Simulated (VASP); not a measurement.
# P2Se2O (P4mm) in VASP: single point with PBE+D3(BJ)

Aim: the single point of P2Se2O with PBE+D3(BJ).

Program: VASP 6.6.1. These are calculated values, not measurements. Logs are shortened: lines on timing, memory, paths and dates and some standing lists are left out, and cuts for length are marked.

**1. The cell of the first run**

It takes space group P4mm (No. 99, tetragonal). Conventional cell: a = 4.441 Å, b = 4.441 Å, c = 6.566 Å, α = 90.00°, β = 90.00°, γ = 90.00°. P (site symmetry 4mm) has 1 Se at 1.78 Å within 2.4 Å. P (site symmetry 4mm) has 1 Se at 1.97 Å within 2.6 Å. Se (site symmetry 4mm) has 1 O at 1.68 Å within 2.2 Å. Within 2.4 Å of Se (site symmetry 4mm) lie 2 P at 1.78 to 1.97 Å. O (site symmetry 4mm) has 1 Se at 1.68 Å within 2.2 Å.

The cell was generated, and may not be a known phase.

**2. Single point, PBE+D3(BJ)**

INCAR

```
PREC = Accurate
ENCUT = 600
EDIFF = 1E-6
ISMEAR = 0
SIGMA = 0.1
LREAL = False
LASPH = True
NELM = 120
ALGO = Normal
ISIF = 2
LWAVE = False
LCHARG = False
GGA = PE
IVDW = 12
NBANDS = 22
GGA_COMPAT = False
```

KPOINTS

```
regular mesh
0
Gamma
  4 4 4
```

POSCAR

```
P2Se2O
1.0
    4.4408711500      0.0000000000      0.0000000000
    0.0000000000      4.4408711500      0.0000000000
    0.0000000000      0.0000000000      6.5655644500
P Se O
2 2 1
Direct
    0.5000000000      0.5000000000      0.9958349500
    0.5000000000      0.5000000000      0.4244866900
    0.0000000000      0.0000000000      0.2506458200
    0.5000000000      0.5000000000      0.7243728500
    0.0000000000      0.0000000000      0.9955233200
```

Potentials or basis: VASP PAW PBE potentials, release 64 (P, Se, O).

The run is started by

```bash
$ cat potpaw_PBE.64/P/POTCAR potpaw_PBE.64/Se/POTCAR potpaw_PBE.64/O/POTCAR > POTCAR
$ mpirun -np 1 vasp_std > vasp.out
```

OUTCAR:

```text
PREC = Accurate
   ENCUT = 600
   EDIFF = 1E-6
   ISMEAR = 0
   LREAL = False
   LASPH = True
   NELM = 120
   ISIF = 2
   GGA = PE
   IVDW = 12
 IVDW          = 12

 ion  position               nearest neighbor table
   1  0.500  0.500  0.996-   4 1.78   2 2.81
   2  0.500  0.500  0.424-   4 1.97   1 2.81
   3  0.000  0.000  0.251-   5 1.68
   4  0.500  0.500  0.724-   1 1.78   2 1.97
   5  0.000  0.000  0.996-   3 1.68

  LATTYP: Found a simple tetragonal cell.
 ALAT       =     4.4408711500
 C/A-ratio  =     1.4784406546

  Lattice vectors:

 A1 = (   4.4408711500,   0.0000000000,   0.0000000000)
 A2 = (   0.0000000000,   4.4408711500,   0.0000000000)
 A3 = (   0.0000000000,   0.0000000000,   6.5655644500)

Analysis of symmetry for initial positions (statically):
=====================================================================
 Subroutine PRICEL returns:
 Original cell was already a primitive cell.

 Routine SETGRP: Setting up the symmetry group for a
 simple tetragonal supercell.

 Subroutine GETGRP returns: Found  8 space group operations
 (whereof  8 operations were pure point group operations)
 out of a pool of 16 trial point group operations.

The static configuration has the point symmetry C_4v.

Analysis of symmetry for dynamics (positions and initial velocities):
=====================================================================
 Subroutine PRICEL returns:
 Original cell was already a primitive cell.

 Routine SETGRP: Setting up the symmetry group for a
 simple tetragonal supercell.

 Subroutine GETGRP returns: Found  8 space group operations
 (whereof  8 operations were pure point group operations)
 out of a pool of 16 trial point group operations.

The dynamic configuration has the point symmetry C_4v.

 Subroutine INISYM returns: Found  8 space group operations
 (whereof  8 operations are pure point group operations),
 and found     1 'primitive' translations

----------------------------------------------------------------------------------------

                                     Primitive cell

  volume of cell :     129.4817

  direct lattice vectors                    reciprocal lattice vectors
     4.440871150  0.000000000  0.000000000     0.225181044  0.000000000  0.000000000
     0.000000000  4.440871150  0.000000000     0.000000000  0.225181044  0.000000000
     0.000000000  0.000000000  6.565564450     0.000000000  0.000000000  0.152309829

  length of vectors
     4.440871150  4.440871150  6.565564450     0.225181044  0.225181044  0.152309829

  position of ions in fractional coordinates (direct lattice)
     0.500000000  0.500000000  0.995834950
     0.500000000  0.500000000  0.424486690
     0.000000000  0.000000000  0.250645820
     0.500000000  0.500000000  0.724372850
     0.000000000  0.000000000  0.995523320

  ion indices of the primitive-cell ions
   primitive index   ion index
                 1           1
                 2           2
                 3           3
                 4           4
                 5           5

----------------------------------------------------------------------------------------

 KPOINTS: regular mesh

Automatic generation of k-mesh.
 Grid dimensions read from file:
 generate k-points for:    4    4    4

 Generating k-lattice:

  Cartesian coordinates                     Fractional coordinates (reciprocal lattice)
     0.056295261  0.000000000  0.000000000     0.250000000  0.000000000  0.000000000
     0.000000000  0.056295261  0.000000000     0.000000000  0.250000000  0.000000000
     0.000000000  0.000000000  0.038077457     0.000000000  0.000000000  0.250000000

  Length of vectors
     0.056295261  0.056295261  0.038077457

  Shift w.r.t. Gamma in fractional coordinates (k-lattice)
     0.000000000  0.000000000  0.000000000

 Subroutine IBZKPT returns following result:
 ===========================================

 Found     18 irreducible k-points:

 Following reciprocal coordinates:
            Coordinates               Weight
  0.000000  0.000000  0.000000      1.000000
  0.250000  0.000000  0.000000      4.000000
  0.500000  0.000000  0.000000      2.000000
  0.250000  0.250000  0.000000      4.000000
  0.500000  0.250000  0.000000      4.000000
  0.500000  0.500000  0.000000      1.000000
[... 10 lines left out ...]
  0.500000  0.250000  0.500000      4.000000
  0.500000  0.500000  0.500000      1.000000
   k-points           NKPTS =     18   k-points in BZ     NKDIM =     18   number of bands    NBANDS=     22
   number of dos      NEDOS =    301   number of ions     NIONS =      5
   total plane-waves  NPLWV =  69984
   dimension x,y,z NGX =    36 NGY =   36 NGZ =   54
   dimension x,y,z NGXF=    72 NGYF=   72 NGZF=  108
   ions per type =               2   2   1
   NGX,Y,Z   is equivalent  to a cutoff of  13.48, 13.48, 13.67 a.u.
   NGXF,Y,Z  is equivalent  to a cutoff of  26.95, 26.95, 27.35 a.u.
 SYSTEM =  unknown system
   PREC   = accura    normal or accurate (medium, high low for compatibility)
   ISTART =      0    job   : 0-new  1-cont  2-samecut
   ICHARG =      2    charge: 1-file 2-atom 10-const
   ISPIN  =      1    spin polarized calculation?
   LNONCOLLINEAR =      F non collinear calculations
   LSORBIT =      F    spin-orbit coupling
   LASPH  =      T    aspherical Exc in radial PAW
   ENCUT  =  600.0 eV  44.10 Ry    6.64 a.u.   8.87  8.87 13.11*2*pi/ulx,y,z
   NELM   =    120;   NELMIN=  2; NELMDL= -5     # of ELM steps
   EDIFF  = 0.1E-05   stopping-criterion for ELM
   LREAL  =      F    real-space projection
   EDIFFG = 0.1E-04   stopping-criterion for IOM
   NSW    =      0    number of steps for IOM
   IBRION =     -1    ionic relax: 0-MD 1-quasi-New 2-CG
   NFREE  =      0    steps in history (QN), initial steepest desc. (CG)
   ISIF   =      2    stress and relaxation
   ISYM   =      2    0-nonsym 1-usesym 2-fastsym
   POTIM  = 0.5000    time-step for ionic-motion
   TEBEG  =    0.0;   TEEND  =   0.0 temperature during run
   PSTRESS=    0.0 pullay stress
   NELECT =      28.0000    total number of electrons
   NUPDOWN=      -1.0000    fix difference up-down
   EMIN   =  10.00;   EMAX   =-10.00  energy-range for DOS
   EFERMI =   0.00;   METHOD = LEGACY
   ISMEAR =     0;   SIGMA  =   0.10  broadening in eV -4-tet -1-fermi 0-gaus
   EFERMI_NEDOS =   21; number of points for ismear=-14 and -15
   IALGO  =     38    algorithm
   IMIX   =      4    mixing-type and parameters
     AMIX     =   0.40;   BMIX     =  1.00
     AMIX_MAG =   1.60;   BMIX_MAG =  1.00
  volume/ion in A,a.u.               =      25.90       174.76
  Fermi-wavevector in a.u.,A,eV,Ry     =   0.982633  1.856907 13.137346  0.965568
  Thomas-Fermi vector in A             =   2.113730
   LORBIT       =      0    0 simple, 1 ext, 2 COOP (PROOUT), +10 PAW based schemes
   GGA     = PE    functional components
   LHFCALC =     F    Hartree Fock is set to
   AEXX    =    0.0000 exact exchange contribution
   IVDW    =    12    specifies the selected vdW correction
   LEPSILON=     F    determine dielectric tensor
   LRPA    =     F    only Hartree local field effects (RPA)
 non-spin polarized calculation
 Gauss-broadening in eV      SIGMA  =   0.10
  energy-cutoff  :      600.00
  volume of cell :      129.48
 maximum number of plane-waves:      4368
 NGX is ok and might be reduce to    36

 number of electron      27.9999999 magnetization

 Free energy of the ion-electron system (eV)
  ---------------------------------------------------
  ext. energy  EPLUGINS =         0.00000000
  ---------------------------------------------------
  free energy    TOTEN  =       -17.11180965 eV

  energy without entropy =      -17.07959029  energy(sigma->0) =      -17.09569997

 E-fermi :   2.2143     XC(G=0):  -8.1322

 val. band max:        2.2056793826   @ k =   0.5000   0.2500   0.0000
 cond. band min:       2.2510681502   @ k =   0.5000   0.5000   0.0000
 fundamental gap:      0.0453887677
 Fermi energy:         2.2142974087

 k-point     1 :       0.0000    0.0000    0.0000
  band No.  band energies     occupation
      1     -17.6361      2.00000
      2     -15.0320      2.00000
      3     -10.3312      2.00000
      4      -9.4404      2.00000
      5      -6.1479      2.00000
      6      -2.9289      2.00000
[... 14 lines left out ...]
     21       6.3475      0.00000
     22       9.3260      0.00000

 k-point     2 :       0.2500    0.0000    0.0000
  band No.  band energies     occupation
      1     -17.6237      2.00000
      2     -15.0221      2.00000
      3     -10.2378      2.00000
      4      -9.4532      2.00000
      5      -6.3314      2.00000
      6      -3.3416      2.00000
[... 14 lines left out ...]
     21       7.4635      0.00000
     22       9.8751      0.00000

 k-point     3 :       0.5000    0.0000    0.0000
  band No.  band energies     occupation
      1     -17.6113      2.00000
      2     -15.0122      2.00000
      3     -10.1314      2.00000
      4      -9.4733      2.00000
      5      -6.5192      2.00000
      6      -3.5863      2.00000
[... 14 lines left out ...]
     21       9.5619      0.00000
     22       9.6824      0.00000
[... 326 lines left out ...]
 k-point    17 :       0.5000    0.2500    0.5000
  band No.  band energies     occupation
      1     -17.6042      2.00000
      2     -14.9658      2.00000
      3     -10.4174      2.00000
      4      -9.4435      2.00000
      5      -4.2663      2.00000
      6      -4.0439      2.00000
[... 14 lines left out ...]
     21       8.3073      0.00000
     22       9.1481      0.00000

 k-point    18 :       0.5000    0.5000    0.5000
  band No.  band energies     occupation
      1     -17.5975      2.00000
      2     -14.9464      2.00000
      3     -10.3749      2.00000
      4      -9.3959      2.00000
      5      -4.0455      2.00000
      6      -3.8789      2.00000
[... 14 lines left out ...]
     21       9.1131      0.00000
     22       9.1971      0.00000

------------------------ aborting loop because EDIFF is reached ----------------------------------------

 Edisp (eV)   -1.14851

 E8    (eV) :    -0.4364

  FORCE on cell =-STRESS in cart. coord.  units (eV):
  Direction    XX          YY          ZZ          XY          YZ          ZX
  --------------------------------------------------------------------------------------
  -------------------------------------------------------------------------------------
  Total      -2.03209    -2.03209    31.71559     0.00000     0.00000     0.00000
  in kB     -25.14456   -25.14456   392.44148     0.00000     0.00000     0.00000
  external pressure =      114.05 kB  Pullay stress =        0.00 kB

 VOLUME and BASIS-vectors are now :
 -----------------------------------------------------------------------------
  energy-cutoff  :      600.00
  volume of cell :      129.48
      direct lattice vectors                 reciprocal lattice vectors
     4.440871150  0.000000000  0.000000000     0.225181044  0.000000000  0.000000000
     0.000000000  4.440871150  0.000000000     0.000000000  0.225181044  0.000000000
     0.000000000  0.000000000  6.565564450     0.000000000  0.000000000  0.152309829

 POSITION                                       TOTAL-FORCE (eV/Angst)
 -----------------------------------------------------------------------------------
      2.22044      2.22044      6.53822         0.000000     -0.000000     12.001797
      2.22044      2.22044      2.78699         0.000000     -0.000000     -4.543913
      0.00000      0.00000      1.64563         0.000000     -0.000000      1.357588
      2.22044      2.22044      4.75592         0.000000      0.000000     -7.825512
      0.00000      0.00000      6.53617         0.000000     -0.000000     -0.989960
 -----------------------------------------------------------------------------------
    total drift:                                0.000000      0.000000     -0.000115

  FREE ENERGIE OF THE ION-ELECTRON SYSTEM (eV)
  ---------------------------------------------------
  free  energy   TOTEN  =       -18.2603216222 eV

  energy  without entropy=      -18.2281022655  energy(sigma->0) =      -18.24421194
```

It took 2.4 min on 1 thread of Intel Xeon 8481C, shared host; peak memory 0.28 GiB.

Results:

```yaml
Free_energy: -18.2603 eV
Pressure: 11.4 GPa
Largest_force: 12.002 eV/Å
Band_gap_on_the_k_mesh: zero (bands 14 and 15 overlap by 0.51 eV)
Dispersion_energy_per_atom: -0.230 eV
```

Forces in eV/Å, atoms in the order of the input:
```
P    0.000  0.000 12.002
P    0.000  0.000 -4.544
Se   0.000  0.000  1.358
Se   0.000  0.000 -7.826
O    0.000  0.000 -0.990
```

Stress tensor (GPa, compression positive):
```
-2.51  0.00  0.00
 0.00 -2.51  0.00
 0.00  0.00 39.24
```

Caveat: the stress differs along the axes, from -3 to 39 GPa; forces of over 1 eV/Å act on the atoms, so gaps and moduli don't describe the material at rest.

The gap in the log of VASP goes by the Fermi energy; the results here count the filled bands.